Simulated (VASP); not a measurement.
# AlRu in VASP: single point with PBEsol

Aim: the single point of AlRu with PBEsol.

All numbers are computed with VASP 6.6.1; they aren't measurements. Logs are shortened: lines on timing, memory, paths and dates and some standing lists are left out, and cuts for length are marked.

### 1 The cell of the first run

The cell holds a slab with vacuum, 18 atoms: a = 4.209 Å, b = 5.155 Å, c = 23.720 Å, α = 90.00°, β = 90.00°, γ = 90.00°.

### 2 Single point, PBEsol

INCAR

```
SYSTEM = AlRu
ALGO = Normal ; DIPOL = 0.5 0.5 0.500
EDIFF = 1E-6 ; ENCUT = 400
GGA = PS ; GGA_COMPAT = .FALSE.
IDIPOL = 3 ; ISIF = 2
ISMEAR = 1 ; LASPH = .TRUE.
LCHARG = .FALSE. ; LDIPOL = .TRUE.
LREAL = .FALSE. ; LWAVE = .FALSE.
NBANDS = 92 ; NELM = 120
NELMDL = -8 ; PREC = Accurate
SIGMA = 0.1
```

KPOINTS

```
k-points
0
G
  7 5 1
  0 0 0
```

POSCAR

```
AlRu
1.0
    4.2089805696      0.0000000000      0.0000000000
    0.0000000000      5.1549273436      0.0000000000
    0.0000000000      0.0000000000     23.7202448753
Ru Al
9 9
Direct
    0.0000000000     -0.0212581315      0.3005715472
    0.5000000000      0.6850858909      0.3423430679
    0.0000000000      0.3341371300      0.3984371246
    0.5000000000      0.0050178619      0.4498453354
    0.0000000000      0.6666666586      0.4999999982
    0.5000000000      0.3283154710      0.5501546619
    0.0000000000     -0.0008038166      0.6015628779
    0.5000000000      0.6482474581      0.6576569311
    0.0000000000      0.3545914723      0.6994284520
    0.0000000000      0.4751369801      0.2982235629
    0.5000000000      0.1805625430      0.3467584734
    0.0000000000      0.8324904076      0.3998798030
    0.5000000000      0.5061671820      0.4470131763
    0.0000000000      0.1666666548      0.5000000006
    0.5000000000      0.8271661462      0.5529868212
    0.0000000000      0.5008429116      0.6001201968
    0.5000000000      0.1527708124      0.6532415250
    0.0000000000      0.8581963676      0.7017764444
```

Potentials or basis: VASP PAW PBE potentials, release 64 (Ru_pv, Al).

Started as:

```sh
cat potpaw_PBE.64/Ru_pv/POTCAR potpaw_PBE.64/Al/POTCAR > POTCAR
mpirun -np 1 vasp_std > vasp.out
```

OUTCAR:

```text
SYSTEM = AlRu
   EDIFF = 1E-6
   ENCUT = 400
   GGA = PS
   ISIF = 2
   ISMEAR = 1
   LASPH = .TRUE.
   LREAL = .FALSE.
   NELM = 120
   NELMDL = -8
   PREC = Accurate

 ion  position               nearest neighbor table
   1  0.000  0.979  0.301-  12 2.47  10 2.56  11 2.59  11 2.59  10 2.60   2 2.78   2 2.78   3 2.96

   2  0.500  0.685  0.342-  11 2.56  10 2.59  10 2.59  11 2.60  12 2.62  12 2.62  13 2.65   1 2.78
                             1 2.78   4 3.04   3 3.08   3 3.08
   3  0.000  0.334  0.398-  10 2.49  13 2.56  13 2.56  14 2.56  11 2.56  11 2.56  12 2.57  12 2.59
                             5 2.96   1 2.96   4 2.97   4 2.97   2 3.08   2 3.08
   4  0.500  0.005  0.450-  14 2.56  14 2.56  13 2.57  12 2.57  12 2.57  13 2.58  11 2.61  15 2.61
                             6 2.90   3 2.97   3 2.97   5 2.98   5 2.98   2 3.04
   5  0.000  0.667  0.500-  12 2.52  16 2.52  14 2.58  14 2.58  13 2.59  13 2.59  15 2.59  15 2.59
                             3 2.96   7 2.96   6 2.98   6 2.98   4 2.98   4 2.98
   6  0.500  0.328  0.550-  14 2.56  14 2.56  15 2.57  16 2.57  16 2.57  15 2.58  17 2.61  13 2.61
                             4 2.90   7 2.97   7 2.97   5 2.98   5 2.98   8 3.04
   7  0.000  0.999  0.602-  18 2.49  15 2.56  15 2.56  14 2.56  17 2.56  17 2.56  16 2.57  16 2.59
                             5 2.96   9 2.96   6 2.97   6 2.97   8 3.08   8 3.08
   8  0.500  0.648  0.658-  17 2.56  18 2.59  18 2.59  17 2.60  16 2.62  16 2.62  15 2.65   9 2.78
                             9 2.78   6 3.04   7 3.08   7 3.08
   9  0.000  0.355  0.699-  16 2.47  18 2.56  17 2.59  17 2.59  18 2.60   8 2.78   8 2.78   7 2.96
[... 4 lines left out ...]
                            10 2.84  13 2.91  12 3.04  12 3.04
  12  0.000  0.832  0.400-   1 2.47   5 2.52   3 2.57   4 2.57   4 2.57   3 2.59   2 2.62   2 2.62
                            13 2.92  13 2.92  14 2.93  10 3.03  11 3.04  11 3.04
  13  0.500  0.506  0.447-   3 2.56   3 2.56   4 2.57   4 2.58   5 2.59   5 2.59   6 2.61   2 2.65
                            11 2.91  12 2.92  12 2.92  15 3.01  14 3.01  14 3.01
  14  0.000  0.167  0.500-   6 2.56   6 2.56   4 2.56   4 2.56   3 2.56   7 2.56   5 2.58   5 2.58
                            12 2.93  16 2.93  15 3.01  15 3.01  13 3.01  13 3.01
  15  0.500  0.827  0.553-   7 2.56   7 2.56   6 2.57   6 2.58   5 2.59   5 2.59   4 2.61   8 2.65
                            17 2.91  16 2.92  16 2.92  13 3.01  14 3.01  14 3.01
  16  0.000  0.501  0.600-   9 2.47   5 2.52   7 2.57   6 2.57   6 2.57   7 2.59   8 2.62   8 2.62
                            15 2.92  15 2.92  14 2.93  18 3.03  17 3.04  17 3.04
  17  0.500  0.153  0.653-   8 2.56   7 2.56   7 2.56   9 2.59   9 2.59   8 2.60   6 2.61  18 2.84
                            18 2.84  15 2.91  16 3.04  16 3.04
  18  0.000  0.858  0.702-   7 2.49   9 2.56   8 2.59   8 2.59   9 2.60  17 2.84  17 2.84  16 3.03

  LATTYP: Found a simple orthorhombic cell.
 ALAT       =     4.2089805696
 B/A-ratio  =     1.2247448660
 C/A-ratio  =     5.6356270795

  Lattice vectors:

 A1 = (   4.2089805696,   0.0000000000,   0.0000000000)
 A2 = (   0.0000000000,   5.1549273436,   0.0000000000)
 A3 = (   0.0000000000,   0.0000000000,  23.7202448753)

Analysis of symmetry for initial positions (statically):
[... 171 lines left out ...]
   GGA     = PS    functional components
   LHFCALC =     F    Hartree Fock is set to
   AEXX    =    0.0000 exact exchange contribution
   IVDW    =     0    specifies the selected vdW correction
   LEPSILON=     F    determine dielectric tensor
   LRPA    =     F    only Hartree local field effects (RPA)
 non-spin polarized calculation
 Methfessel and Paxton  Order N= 1 SIGMA  =   0.10
  energy-cutoff  :      400.00
  volume of cell :      514.66
 maximum number of plane-waves:      9394
 NGX is ok and might be reduce to    28
   NGX = 13   NGY = 17   NGZ = 77

 dipolmoment           0.000000      0.000000     -0.000000 electrons x Angstroem

 number of electron     152.9999951 magnetization

 dipolmoment           0.000000      0.000000      0.000001 electrons x Angstroem

 Free energy of the ion-electron system (eV)
  ---------------------------------------------------
  ext. energy  EPLUGINS =         0.00000000
  ---------------------------------------------------
  free energy    TOTEN  =      -131.91279978 eV

  energy without entropy =     -131.91550769  energy(sigma->0) =     -131.91370242

 E-fermi :   2.5960     XC(G=0):  -6.7826

 val. band max:        2.5902188337   @ k =   0.1429   0.2000   0.0000
 cond. band min:       2.5988859937   @ k =   0.1429   0.0000   0.0000
 fundamental gap:      0.0086671601
 Fermi energy:         2.5960394558

 k-point     1 :       0.0000    0.0000    0.0000
  band No.  band energies     occupation
      1     -39.4797      2.00000
      2     -39.4796      2.00000
      3     -39.4212      2.00000
      4     -39.4203      2.00000
      5     -39.3494      2.00000
      6     -39.3267      2.00000
[... 1081 lines left out ...]
     87       4.9565      0.00000
     88       5.0947      0.00000
 [bands above 88 left out]

------------------------ aborting loop because EDIFF is reached ----------------------------------------

 vacuum level on the upper side and lower side of the slab       (xc-potential included)        -0.118        -0.118

  FORCE on cell =-STRESS in cart. coord.  units (eV):
  Direction    XX          YY          ZZ          XY          YZ          ZX
  --------------------------------------------------------------------------------------
  -------------------------------------------------------------------------------------
  Total       -7.6211240     -8.0985555     -0.6085997      0.0000000     -0.0063662      0.0000000
  in kB      -23.7252594    -25.2115478     -1.8946269      0.0000000     -0.0198186      0.0000000
  external PRESSURE =     -16.9438114 kB  Pullay stress =       0.0000000 kB

 VOLUME and BASIS-vectors are now :
 -----------------------------------------------------------------------------
  energy-cutoff  :      400.00
  volume of cell :      514.66
      direct lattice vectors                 reciprocal lattice vectors
     4.208980570  0.000000000  0.000000000     0.237587222  0.000000000  0.000000000
     0.000000000  5.154927344  0.000000000     0.000000000  0.193989155  0.000000000
     0.000000000  0.000000000 23.720244875     0.000000000  0.000000000  0.042158081

 POSITION                                       TOTAL-FORCE (eV/Angst)
 -----------------------------------------------------------------------------------
      0.00000      5.04534      7.12963         0.000000     -0.020602     -0.022039
      2.10449      3.53157      8.12046         0.000000     -0.021541      0.000811
      0.00000      1.72245      9.45103         0.000000     -0.016875     -0.001381
      2.10449      0.02587     10.67044         0.000000      0.000099     -0.005880
      0.00000      3.43662     11.86012         0.000000      0.000000      0.000000
      2.10449      1.69244     13.04980         0.000000     -0.000099      0.005880
[... 10 lines left out ...]
      2.10449      0.78752     15.49505         0.000000     -0.014402     -0.010613
      0.00000      4.42394     16.64631         0.000000     -0.021698      0.001561
 -----------------------------------------------------------------------------------
    total drift:                                0.000000      0.000206      0.000177

  FREE ENERGIE OF THE ION-ELECTRON SYSTEM (eV)
  ---------------------------------------------------
  free  energy   TOTEN  =      -131.9127997834 eV

  energy  without entropy=     -131.9155076908  energy(sigma->0) =     -131.91370242

 vacuum level on the upper side and lower side of the slab         7.114         7.114
```

Run time: 31 min. Hardware: 1 thread of Oxide Virtual Turin-like, shared host; peak memory 0.52 GiB.

What came out:

```
Free energy            : -131.9128 eV
Largest force          : 0.030 eV/Å
Band gap on the k mesh : zero (an odd number of electrons rules out a gap without spin polarisation)
```

Forces on the atoms (eV/Å):
```
Ru   0.000 -0.021 -0.022
Ru   0.000 -0.022  0.001
Ru   0.000 -0.017 -0.001
Ru   0.000  0.000 -0.006
Ru   0.000  0.000  0.000
Ru   0.000  0.000  0.006
Ru   0.000  0.017  0.001
Ru   0.000  0.022 -0.001
Ru   0.000  0.021  0.022
Al   0.000  0.022 -0.002
Al   0.000  0.014  0.011
Al   0.000  0.016 -0.004
Al   0.000  0.019  0.003
Al   0.000  0.000  0.000
Al   0.000 -0.019 -0.003
Al   0.000 -0.016  0.004
Al   0.000 -0.014 -0.011
Al   0.000 -0.022  0.002
```

Caveat: the PAW data sets were made with another functional, which shifts forces and pressure a little.
